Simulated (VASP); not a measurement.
# ZnPb2N2 (P-3m1) in VASP: notebook

Runs on ZnPb2N2. Level: LDA. Tasks: single point.

All numbers are computed with VASP 6.6.1; they aren't measurements. Logs are shortened: lines on timing, memory, paths and dates and some standing lists are left out, and cuts for length are marked.

## Step 1: The cell of the first run

Symmetry: P-3m1, No. 164, trigonal system. The conventional cell has a = 3.674 Å, b = 3.674 Å, c = 9.267 Å, α = 90.00°, β = 90.00°, γ = 120.00°. Zn (site symmetry -3m) has 2 N at 1.84 Å within 2.4 Å. Within 3.1 Å of Pb (site symmetry 3m) lie 3 N at 2.37 Å. Within 2.4 Å of N (site symmetry 3m) lie 1 Zn at 1.84 Å and 3 Pb at 2.37 Å.

## Step 2: Single point, LDA

INCAR

```
ALGO = Normal
EDIFF = 1E-6
ENCUT = 600
GGA_COMPAT = False
ISIF = 2
ISMEAR = 0
LASPH = True
LCHARG = True
LELF = True
LREAL = False
LVHAR = True
LWAVE = False
NBANDS = 33
NELM = 120
PREC = Accurate
SIGMA = 0.05
```

KPOINTS

```
k-points
0
Gamma
  9 9 4
```

POSCAR

```
ZnPb2N2
1.0
    3.6736464919      0.0000000000      0.0000000000
   -1.8368232460      3.1814711865      0.0000000000
    0.0000000000      0.0000000000      9.2671568129
Zn Pb N
1 2 2
Direct
    0.0000000000      0.0000000000      0.5000000000
    0.6666666667      0.3333333333      0.1869330000
    0.3333333333      0.6666666667      0.8130670000
    0.0000000000      0.0000000000      0.6983190000
    0.0000000000      0.0000000000      0.3016810000
```

Potentials or basis: VASP PAW LDA potentials, release 64 (Zn, Pb_d, N).

Started as:

```console
cat potpaw_LDA.64/Zn/POTCAR potpaw_LDA.64/Pb_d/POTCAR potpaw_LDA.64/N/POTCAR > POTCAR
mpirun -np 1 vasp_std > vasp.out
```

OUTCAR:

```text
EDIFF = 1E-6
   ENCUT = 600
   ISIF = 2
   ISMEAR = 0
   LASPH = True
   LREAL = False
   NELM = 120
   PREC = Accurate

 ion  position               nearest neighbor table
   1  0.000  0.000  0.500-   4 1.84   5 1.84   2 3.59   3 3.59   2 3.59   3 3.59   2 3.59   3 3.59

   2  0.667  0.333  0.187-   5 2.37   5 2.37   5 2.37   1 3.59   1 3.59   1 3.59   3 4.06   3 4.06
                             3 4.06
   3  0.333  0.667  0.813-   4 2.37   4 2.37   4 2.37   1 3.59   1 3.59   1 3.59   2 4.06   2 4.06
                             2 4.06
   4  0.000  0.000  0.698-   1 1.84   3 2.37   3 2.37   3 2.37
   5  0.000  0.000  0.302-   1 1.84   2 2.37   2 2.37   2 2.37

  LATTYP: Found a hexagonal cell.
 ALAT       =     3.6736464919
 C/A-ratio  =     2.5226044023

  Lattice vectors:

 A1 = (   3.6736464919,   0.0000000000,   0.0000000000)
 A2 = (  -1.8368232460,   3.1814711865,   0.0000000000)
 A3 = (   0.0000000000,   0.0000000000,   9.2671568129)

Analysis of symmetry for initial positions (statically):
=====================================================================
 Subroutine PRICEL returns:
 Original cell was already a primitive cell.

 Routine SETGRP: Setting up the symmetry group for a
 hexagonal supercell.

 Subroutine GETGRP returns: Found 12 space group operations
 (whereof 12 operations were pure point group operations)
 out of a pool of 24 trial point group operations.

The static configuration has the point symmetry D_3d.

Analysis of symmetry for dynamics (positions and initial velocities):
=====================================================================
 Subroutine PRICEL returns:
 Original cell was already a primitive cell.

 Routine SETGRP: Setting up the symmetry group for a
 hexagonal supercell.

 Subroutine GETGRP returns: Found 12 space group operations
 (whereof 12 operations were pure point group operations)
 out of a pool of 24 trial point group operations.

The dynamic configuration has the point symmetry D_3d.

 Subroutine INISYM returns: Found 12 space group operations
 (whereof 12 operations are pure point group operations),
 and found     1 'primitive' translations

----------------------------------------------------------------------------------------

                                     Primitive cell

  volume of cell :     108.3108

  direct lattice vectors                    reciprocal lattice vectors
     3.673646492  0.000000000  0.000000000     0.272209099  0.157159996  0.000000000
    -1.836823246  3.181471187  0.000000000     0.000000000  0.314319993  0.000000000
     0.000000000  0.000000000  9.267156813     0.000000000  0.000000000  0.107907961

  length of vectors
     3.673646492  3.673646492  9.267156813     0.314319993  0.314319993  0.107907961

  position of ions in fractional coordinates (direct lattice)
     0.000000000  0.000000000  0.500000000
     0.666666667  0.333333333  0.186933000
     0.333333333  0.666666667  0.813067000
     0.000000000  0.000000000  0.698319000
     0.000000000  0.000000000  0.301681000

  ion indices of the primitive-cell ions
   primitive index   ion index
                 1           1
                 2           2
                 3           3
                 4           4
                 5           5

----------------------------------------------------------------------------------------

 KPOINTS: k-points

Automatic generation of k-mesh.
 Grid dimensions read from file:
 generate k-points for:    9    9    4

 Generating k-lattice:

  Cartesian coordinates                     Fractional coordinates (reciprocal lattice)
     0.030245455  0.017462222  0.000000000     0.111111111 -0.000000000  0.000000000
     0.000000000  0.034924444  0.000000000     0.000000000  0.111111111  0.000000000
     0.000000000  0.000000000  0.026976990     0.000000000  0.000000000  0.250000000

  Length of vectors
     0.034924444  0.034924444  0.026976990

  Shift w.r.t. Gamma in fractional coordinates (k-lattice)
     0.000000000  0.000000000  0.000000000

 Subroutine IBZKPT returns following result:
 ===========================================

 Found     43 irreducible k-points:

 Following reciprocal coordinates:
            Coordinates               Weight
  0.000000  0.000000  0.000000      1.000000
  0.111111 -0.000000  0.000000      6.000000
  0.222222 -0.000000  0.000000      6.000000
  0.333333 -0.000000  0.000000      6.000000
  0.444444 -0.000000  0.000000      6.000000
  0.111111  0.111111  0.000000      6.000000
[... 16 lines left out ...]
  0.222222  0.111111  0.250000     12.000000
 -0.111111  0.333333  0.250000     12.000000
 [... further k-points ...]
   k-points           NKPTS =     43   k-points in BZ     NKDIM =     43   number of bands    NBANDS=     33
   number of dos      NEDOS =    301   number of ions     NIONS =      5
   total plane-waves  NPLWV =  72000
   dimension x,y,z NGX =    30 NGY =   30 NGZ =   80
   dimension x,y,z NGXF=    60 NGYF=   60 NGZF=  160
   ions per type =               1   2   2
   NGX,Y,Z   is equivalent  to a cutoff of  13.58, 13.58, 14.35 a.u.
   NGXF,Y,Z  is equivalent  to a cutoff of  27.15, 27.15, 28.70 a.u.
 SYSTEM =  unknown system
   PREC   = accura    normal or accurate (medium, high low for compatibility)
   ISTART =      0    job   : 0-new  1-cont  2-samecut
   ICHARG =      2    charge: 1-file 2-atom 10-const
   ISPIN  =      1    spin polarized calculation?
   LNONCOLLINEAR =      F non collinear calculations
   LSORBIT =      F    spin-orbit coupling
   LASPH  =      T    aspherical Exc in radial PAW
   ENCUT  =  600.0 eV  44.10 Ry    6.64 a.u.   7.34  7.34 18.51*2*pi/ulx,y,z
   NELM   =    120;   NELMIN=  2; NELMDL= -5     # of ELM steps
   EDIFF  = 0.1E-05   stopping-criterion for ELM
   LREAL  =      F    real-space projection
   EDIFFG = 0.1E-04   stopping-criterion for IOM
   NSW    =      0    number of steps for IOM
   IBRION =     -1    ionic relax: 0-MD 1-quasi-New 2-CG
   NFREE  =      0    steps in history (QN), initial steepest desc. (CG)
   ISIF   =      2    stress and relaxation
   ISYM   =      2    0-nonsym 1-usesym 2-fastsym
   POTIM  = 0.5000    time-step for ionic-motion
   TEBEG  =    0.0;   TEEND  =   0.0 temperature during run
   PSTRESS=    0.0 pullay stress
   NELECT =      50.0000    total number of electrons
   NUPDOWN=      -1.0000    fix difference up-down
   EMIN   =  10.00;   EMAX   =-10.00  energy-range for DOS
   EFERMI =   0.00;   METHOD = LEGACY
   ISMEAR =     0;   SIGMA  =   0.05  broadening in eV -4-tet -1-fermi 0-gaus
   EFERMI_NEDOS =   21; number of points for ismear=-14 and -15
   IALGO  =     38    algorithm
   IMIX   =      4    mixing-type and parameters
     AMIX     =   0.40;   BMIX     =  1.00
     AMIX_MAG =   1.60;   BMIX_MAG =  1.00
  volume/ion in A,a.u.               =      21.66       146.18
  Fermi-wavevector in a.u.,A,eV,Ry     =   1.265244  2.390964 21.780775  1.600842
  Thomas-Fermi vector in A             =   2.398507
   LORBIT       =      0    0 simple, 1 ext, 2 COOP (PROOUT), +10 PAW based schemes
   GGA     = CA    functional components
   LHFCALC =     F    Hartree Fock is set to
   AEXX    =    0.0000 exact exchange contribution
   IVDW    =     0    specifies the selected vdW correction
   LEPSILON=     F    determine dielectric tensor
   LRPA    =     F    only Hartree local field effects (RPA)
 non-spin polarized calculation
 Gauss-broadening in eV      SIGMA  =   0.05
  energy-cutoff  :      600.00
  volume of cell :      108.31
 maximum number of plane-waves:      3655
 NGX is ok and might be reduce to    30

 number of electron      49.9999999 magnetization

 Free energy of the ion-electron system (eV)
  ---------------------------------------------------
  ext. energy  EPLUGINS =         0.00000000
  ---------------------------------------------------
  free energy    TOTEN  =       -26.72994538 eV

  energy without entropy =      -26.72994538  energy(sigma->0) =      -26.72994538

 E-fermi :   3.7878     XC(G=0):  -9.9019

 val. band max:        3.5727227969   @ k =   0.1111   0.1111   0.0000
 cond. band min:       4.2427450688   @ k =   0.0000   0.0000   0.0000
 fundamental gap:      0.6700222720
 Fermi energy:         3.7877636034

 k-point     1 :       0.0000    0.0000    0.0000
  band No.  band energies     occupation
      1     -12.5668      2.00000
      2     -12.5616      2.00000
      3     -12.5288      2.00000
      4     -12.5288      2.00000
      5     -12.5247      2.00000
      6     -12.5247      2.00000
[... 25 lines left out ...]
     32      10.4132      0.00000
     33      13.1649      0.00000

 k-point     2 :       0.1111   -0.0000    0.0000
  band No.  band energies     occupation
      1     -12.6088      2.00000
      2     -12.5996      2.00000
      3     -12.5090      2.00000
      4     -12.5062      2.00000
      5     -12.5035      2.00000
      6     -12.5012      2.00000
[... 25 lines left out ...]
     32      10.5383      0.00000
     33      12.2858      0.00000

 k-point     3 :       0.2222   -0.0000    0.0000
  band No.  band energies     occupation
      1     -12.7057      2.00000
      2     -12.6866      2.00000
      3     -12.4733      2.00000
      4     -12.4633      2.00000
      5     -12.4594      2.00000
      6     -12.4523      2.00000
[... 25 lines left out ...]
     32      10.7057      0.00000
     33      10.7732      0.00000

 k-point     4 :       0.3333   -0.0000    0.0000
  band No.  band energies     occupation
      1     -12.8067      2.00000
      2     -12.7787      2.00000
      3     -12.4819      2.00000
      4     -12.4770      2.00000
      5     -12.4372      2.00000
      6     -12.4151      2.00000
[... 673 lines left out ...]
     32      10.4242      0.00000
     33      11.4559      0.00000

 k-point    23 :       0.2222    0.1111    0.2500
  band No.  band energies     occupation
      1     -12.7585      2.00000
      2     -12.7407      2.00000
      3     -12.4769      2.00000
      4     -12.4596      2.00000
      5     -12.4503      2.00000
      6     -12.4421      2.00000
[... 25 lines left out ...]
     32      10.1630      0.00000
     33      10.4228      0.00000

 k-point    24 :      -0.1111    0.3333    0.2500
  band No.  band energies     occupation
      1     -12.7616      2.00000
      2     -12.7377      2.00000
      3     -12.4761      2.00000
      4     -12.4609      2.00000
      5     -12.4506      2.00000
      6     -12.4420      2.00000
[... 25 lines left out ...]
     32       9.7124      0.00000
     33      10.6808      0.00000

 [... further k-points ...]
[... 5 lines left out ...]
  --------------------------------------------------------------------------------------
  -------------------------------------------------------------------------------------
  Total       -3.3141888     -3.3141888     -4.5182300      0.0000000      0.0000000      0.0000000
  in kB      -49.0248149    -49.0248149    -66.8354764      0.0000000      0.0000000      0.0000000
  external PRESSURE =     -54.9617021 kB  Pullay stress =       0.0000000 kB

 VOLUME and BASIS-vectors are now :
 -----------------------------------------------------------------------------
  energy-cutoff  :      600.00
  volume of cell :      108.31
      direct lattice vectors                 reciprocal lattice vectors
     3.673646492  0.000000000  0.000000000     0.272209099  0.157159996  0.000000000
    -1.836823246  3.181471187  0.000000000     0.000000000  0.314319993  0.000000000
     0.000000000  0.000000000  9.267156813     0.000000000  0.000000000  0.107907961

 POSITION                                       TOTAL-FORCE (eV/Angst)
 -----------------------------------------------------------------------------------
      0.00000      0.00000      4.63358        -0.000000      0.000000      0.000000
      1.83682      1.06049      1.73234        -0.000000      0.000000      0.383325
     -0.00000      2.12098      7.53482         0.000000      0.000000     -0.383325
      0.00000      0.00000      6.47143        -0.000000      0.000000     -0.228042
      0.00000      0.00000      2.79573        -0.000000      0.000000      0.228042
 -----------------------------------------------------------------------------------
    total drift:                                0.000000     -0.000000     -0.000000

  FREE ENERGIE OF THE ION-ELECTRON SYSTEM (eV)
  ---------------------------------------------------
  free  energy   TOTEN  =       -26.7299453803 eV

  energy  without entropy=      -26.7299453803  energy(sigma->0) =      -26.72994538
```

Run time: 4 min. Hardware: 1 thread of Intel Xeon (Emerald Rapids), shared host; peak memory 0.33 GiB.

What came out:

| Item | Value |
| --- | --- |
| Free energy | -26.7299 eV |
| Pressure | -5.5 GPa |
| Largest force | 0.383 eV/Å |
| Band gap on the k mesh | 0.67 eV (least direct gap 1.34 eV) |

Forces on the atoms (eV/Å):
```
Zn   0.000  0.000  0.000
Pb   0.000  0.000  0.383
Pb   0.000  0.000 -0.383
N    0.000  0.000 -0.228
N    0.000  0.000  0.228
```

Stress tensor (GPa, compression positive):
```
-4.90  0.00  0.00
 0.00 -4.90  0.00
 0.00  0.00 -6.68
```

Levels at points of the mesh, in eV from the valence-band top:
```tsv
k point	band 21	band 22	band 23	band 24	band 25	band 26	band 27	band 28	band 29	band 30
(0.00, 0.00, 0.00)	-1.14	-1.14	-0.81	-0.67	-0.67	0.67	3.43	3.91	6.44	6.44
(0.00, 0.00, 0.50)	-1.39	-1.15	-1.15	-0.67	-0.67	0.80	3.22	4.35	6.40	6.40
```

Caveat: the cell stands under tension; spin-orbit coupling is left out, which moves the levels of the heavy elements.

## Step 3: Single point, LDA

INCAR

```
SYSTEM = ZnPb2N2
  PREC = Accurate
  ENCUT = 600
  EDIFF = 1E-6
  ISMEAR = 0
  SIGMA = 0.05
  LREAL = .False.
  LASPH = .True.
  NELM = 120
  ALGO = Normal
  ISIF = 2
  LWAVE = .False.
  LCHARG = .False.
  NBANDS = 33
  GGA_COMPAT = .False.
```

KPOINTS

```
regular mesh
0
Gamma
  9 9 4
  0 0 0
```

POSCAR is that of step 2.

Potentials or basis: VASP PAW LDA potentials, release 64 (Zn, Pb_d, N).

Started as:

```console
cat potpaw_LDA.64/Zn/POTCAR potpaw_LDA.64/Pb_d/POTCAR potpaw_LDA.64/N/POTCAR > POTCAR
mpirun -np 1 vasp_std > vasp.out
```

Wall time 3.6 min (1 thread of Intel Xeon (Emerald Rapids), shared host); peak memory 0.33 GiB.

The run converged. Its results:

| Property | Result |
| --- | --- |
| Free energy | -26.7299 eV |
| Pressure | -5.5 GPa |
| Largest force | 0.383 eV/Å |
| Band gap on the k mesh | 0.67 eV (least direct gap 1.34 eV) |

Forces in eV/Å, atoms in the order of the input:
```
Zn   0.000  0.000  0.000
Pb   0.000  0.000  0.383
Pb   0.000  0.000 -0.383
N    0.000  0.000 -0.228
N    0.000  0.000  0.228
```

Stress tensor (GPa, compression positive):
```
-4.90  0.00  0.00
 0.00 -4.90  0.00
 0.00  0.00 -6.68
```

Levels at points of the mesh, in eV from the valence-band top:
| k point | band 22 | band 23 | band 24 | band 25 | band 26 | band 27 | band 28 | band 29 |
| --- | --- | --- | --- | --- | --- | --- | --- | --- |
| (0.00, 0.00, 0.00) | -1.14 | -0.81 | -0.67 | -0.67 | 0.67 | 3.43 | 3.91 | 6.44 |
| (0.00, 0.00, 0.50) | -1.15 | -1.15 | -0.67 | -0.67 | 0.80 | 3.22 | 4.35 | 6.40 |

Caveat: the cell stands under tension; spin-orbit coupling is left out, which moves the levels of the heavy elements.
